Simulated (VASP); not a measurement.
# OsBrCl in VASP: a series of runs

Aim: see how the results for OsBrCl move with the level of theory and the settings. Levels: PBE, LDA, r2SCAN. Tasks: single point.

Program: VASP 6.6.1. These are calculated values, not measurements. Logs are shortened: lines on timing, memory, paths and dates and some standing lists are left out, and cuts for length are marked.

## (1) The cell of the first run

The cell holds a slab with vacuum, 3 atoms: a = 3.716 Å, b = 3.716 Å, c = 29.906 Å, α = 90.00°, β = 90.00°, γ = 120.00°.

## (2) Single point, PBE

INCAR reads:

```
ALGO     = Normal         # electronic algorithm
DIPOL    = 0.5 0.5 0.301
EDIFF    = 1E-6           # SCF threshold, eV
ENCUT    = 520            # plane-wave cutoff, eV
GGA      = PE             # functional
IDIPOL   = 3            
ISIF     = 2              # what is computed and relaxed
ISMEAR   = -1             # smearing method
LASPH    = T              # aspherical terms in the spheres
LCHARG   = F              # write CHGCAR
LDIPOL   = T            
LREAL    = F              # projectors in reciprocal space
LWAVE    = F              # write WAVECAR
NBANDS   = 18             # bands
NELM     = 100            # most SCF steps
PREC     = Accurate       # precision mode
SIGMA    = 0.02           # smearing width, eV
```

KPOINTS reads:

```
k-points
0
Gamma
  12 12 1
```

POSCAR reads:

```
OsBrCl
1.0
    3.7160303844      0.0000000000      0.0000000000
   -1.8580151922      3.2181767141      0.0000000000
    0.0000000000      0.0000000000     29.9062340536
Os Cl Br
1 1 1
Direct
    0.0000000000      0.0000000000      0.3016662236
    0.3333333333      0.6666666667      0.3418530660
    0.6666666667      0.3333333333      0.2593025084
```

Potentials or basis: VASP PAW PBE potentials, release 64 (Os, Cl, Br).

Command:

```console
> cat potpaw_PBE.64/Os/POTCAR potpaw_PBE.64/Cl/POTCAR potpaw_PBE.64/Br/POTCAR > POTCAR
> mpirun -np 1 vasp_std > vasp.out
```

OUTCAR:

```text
EDIFF = 1E-6
   ENCUT = 520
   GGA = PE
   ISIF = 2
   ISMEAR = -1
   LASPH = T
   LREAL = F
   NELM = 100
   PREC = Accurate

 ion  position               nearest neighbor table
   1  0.000  0.000  0.302-   2 2.46   2 2.46   2 2.46   3 2.49   3 2.49   3 2.49
   2  0.333  0.667  0.342-   1 2.46   1 2.46   1 2.46
   3  0.667  0.333  0.259-   1 2.49   1 2.49   1 2.49

  LATTYP: Found a hexagonal cell.
 ALAT       =     3.7160303844
 C/A-ratio  =     8.0478981494

  Lattice vectors:

 A1 = (   3.7160303844,   0.0000000000,   0.0000000000)
 A2 = (  -1.8580151922,   3.2181767141,   0.0000000000)
 A3 = (   0.0000000000,   0.0000000000,  29.9062340536)

Analysis of symmetry for initial positions (statically):
=====================================================================
 Subroutine PRICEL returns:
 Original cell was already a primitive cell.

 Routine SETGRP: Setting up the symmetry group for a
 hexagonal supercell.

 Subroutine GETGRP returns: Found  6 space group operations
 (whereof  6 operations were pure point group operations)
 out of a pool of 24 trial point group operations.

The static configuration has the point symmetry C_3v.

Analysis of symmetry for dynamics (positions and initial velocities):
=====================================================================
 Subroutine PRICEL returns:
 Original cell was already a primitive cell.

 Routine SETGRP: Setting up the symmetry group for a
 hexagonal supercell.

 Subroutine GETGRP returns: Found  6 space group operations
 (whereof  6 operations were pure point group operations)
 out of a pool of 24 trial point group operations.

The dynamic configuration has the point symmetry C_3v.

 Subroutine INISYM returns: Found  6 space group operations
 (whereof  6 operations are pure point group operations),
 and found     1 'primitive' translations

----------------------------------------------------------------------------------------

                                     Primitive cell

  volume of cell :     357.6439

  direct lattice vectors                    reciprocal lattice vectors
     3.716030384  0.000000000  0.000000000     0.269104366  0.155367478  0.000000000
    -1.858015192  3.218176714  0.000000000     0.000000000  0.310734956  0.000000000
     0.000000000  0.000000000 29.906234054     0.000000000  0.000000000  0.033437844

  length of vectors
[... 82 lines left out ...]
   IBRION =     -1    ionic relax: 0-MD 1-quasi-New 2-CG
   NFREE  =      0    steps in history (QN), initial steepest desc. (CG)
   ISIF   =      2    stress and relaxation
   ISYM   =      2    0-nonsym 1-usesym 2-fastsym
   POTIM  = 0.5000    time-step for ionic-motion
   TEBEG  =    0.0;   TEEND  =   0.0 temperature during run
   PSTRESS=    0.0 pullay stress
   NELECT =      22.0000    total number of electrons
   NUPDOWN=      -1.0000    fix difference up-down
   EMIN   =  10.00;   EMAX   =-10.00  energy-range for DOS
   EFERMI =   0.00;   METHOD = LEGACY
   ISMEAR =    -1;   SIGMA  =   0.02  broadening in eV -4-tet -1-fermi 0-gaus
   EFERMI_NEDOS =   21; number of points for ismear=-14 and -15
   IALGO  =     38    algorithm
   IMIX   =      4    mixing-type and parameters
     AMIX     =   0.40;   BMIX     =  1.00
     AMIX_MAG =   1.60;   BMIX_MAG =  1.00
  volume/ion in A,a.u.               =     119.21       804.50
  Fermi-wavevector in a.u.,A,eV,Ry     =   0.646247  1.221230  5.682278  0.417636
  Thomas-Fermi vector in A             =   1.714168
   LORBIT       =      0    0 simple, 1 ext, 2 COOP (PROOUT), +10 PAW based schemes
   GGA     = PE    functional components
   LHFCALC =     F    Hartree Fock is set to
   AEXX    =    0.0000 exact exchange contribution
   IVDW    =     0    specifies the selected vdW correction
   LEPSILON=     F    determine dielectric tensor
   LRPA    =     F    only Hartree local field effects (RPA)
 non-spin polarized calculation
  energy-cutoff  :      520.00
  volume of cell :      357.64
 maximum number of plane-waves:      9672
 NGX is ok and might be reduce to    28
   NGX = 13   NGY = 13   NGZ =111

 number of electron      21.9999997 magnetization

 dipolmoment           0.000000      0.000000      0.043671 electrons x Angstroem

 Free energy of the ion-electron system (eV)
  ---------------------------------------------------
  ext. energy  EPLUGINS =         0.00000000
  ---------------------------------------------------
  free energy    TOTEN  =       -13.85925158 eV

  energy without entropy =      -13.85925158  energy(sigma->0) =      -13.85925158

 E-fermi :  -2.3259     XC(G=0):  -2.1455

 val. band max:       -2.7713270362   @ k =   0.2500   0.0000   0.0000
 cond. band min:      -1.4822354203   @ k =   0.2500   0.0000   0.0000
 fundamental gap:      1.2890916158
 Fermi energy:        -2.3258854907

 k-point     1 :       0.0000    0.0000    0.0000
  band No.  band energies     occupation
      1     -20.5375      2.00000
      2     -19.3077      2.00000
      3      -9.5777      2.00000
      4      -9.1314      2.00000
      5      -9.1314      2.00000
      6      -6.5533      2.00000
[... 376 lines left out ...]
      5      -9.2115      2.00000
      6      -7.7050      2.00000
[... 10 lines left out ...]
     17       4.5726      0.00000
     18       4.9394      0.00000

------------------------ aborting loop because EDIFF is reached ----------------------------------------

 vacuum level on the upper side and lower side of the slab       (xc-potential included)         0.318        -0.331

  FORCE on cell =-STRESS in cart. coord.  units (eV):
  Direction    XX          YY          ZZ          XY          YZ          ZX
  --------------------------------------------------------------------------------------
  -------------------------------------------------------------------------------------
  Total        0.7056721      0.7056721     -0.0643684      0.0000000     -0.0000000      0.0000000
  in kB        3.1612777      3.1612777     -0.2883583      0.0000000     -0.0000000      0.0000000
  external PRESSURE =       2.0113991 kB  Pullay stress =       0.0000000 kB

 VOLUME and BASIS-vectors are now :
 -----------------------------------------------------------------------------
  energy-cutoff  :      520.00
  volume of cell :      357.64
      direct lattice vectors                 reciprocal lattice vectors
     3.716030384  0.000000000  0.000000000     0.269104366  0.155367478  0.000000000
    -1.858015192  3.218176714  0.000000000     0.000000000  0.310734956  0.000000000
     0.000000000  0.000000000 29.906234054     0.000000000  0.000000000  0.033437844

 POSITION                                       TOTAL-FORCE (eV/Angst)
 -----------------------------------------------------------------------------------
      0.00000      0.00000      9.02170         0.000000     -0.000000     -0.058183
     -0.00000      2.14545     10.22354         0.000000     -0.000000      0.013836
      1.85802      1.07273      7.75476        -0.000000      0.000000      0.044347
 -----------------------------------------------------------------------------------
    total drift:                                0.000000      0.000000      0.000384

  FREE ENERGIE OF THE ION-ELECTRON SYSTEM (eV)
  ---------------------------------------------------
  free  energy   TOTEN  =       -13.8592515806 eV

  energy  without entropy=      -13.8592515805  energy(sigma->0) =      -13.85925158

 vacuum level on the upper side and lower side of the slab         1.975         1.315
```

OSZICAR:

```text
N       E                     dE             d eps       ncg     rms          rms(c)
DAV:   1     0.190445824368E+03    0.19045E+03   -0.66446E+03   684   0.844E+02
DAV:   2     0.152542988745E+02   -0.17519E+03   -0.16624E+03  1156   0.172E+02
DAV:   3    -0.134878796234E+02   -0.28742E+02   -0.28444E+02   966   0.855E+01
[... 15 lines left out ...]
DAV:  19    -0.138592395756E+02   -0.98289E-05   -0.17560E-07   736   0.179E-03    0.857E-04
DAV:  20    -0.138592470085E+02   -0.74330E-05   -0.20076E-07   682   0.151E-03    0.470E-04
DAV:  21    -0.138592489452E+02   -0.19367E-05   -0.63202E-08   758   0.829E-04    0.255E-04
DAV:  22    -0.138592509118E+02   -0.19666E-05   -0.45151E-08   684   0.647E-04    0.163E-04
DAV:  23    -0.138592515806E+02   -0.66872E-06   -0.94549E-09   716   0.339E-04
   1 F= -.13859252E+02 E0= -.13859252E+02  d E =-.224487E-10
```

stdout:

```text
POSCAR found type information on POSCAR OsClBr
 POSCAR found :  3 types and       3 ions
 scaLAPACK will be used
 LDA part: xc-table for (Slater+PW92), standard interpolation
 POSCAR, INCAR and KPOINTS ok, starting setup
 FFT: planning ... GRIDC
 FFT: planning ... GRID_SOFT
 FFT: planning ... GRID
 WAVECAR not read
 entering main loop
```

Run time: 2 min. Hardware: 1 thread of Intel Xeon 6975P-C (Granite Rapids), shared host; peak memory 0.52 GiB.

What came out:

* Free energy: -13.8593 eV
* Largest force: 0.058 eV/Å
* Band gap on the k mesh: 1.29 eV

Forces on the atoms (eV/Å):
```
Os   0.000  0.000 -0.058
Cl   0.000  0.000  0.014
Br   0.000  0.000  0.044
```

Caveat: spin-orbit coupling is left out, which moves the levels of the heavy elements.

(Part 1 of 2 ends here.)
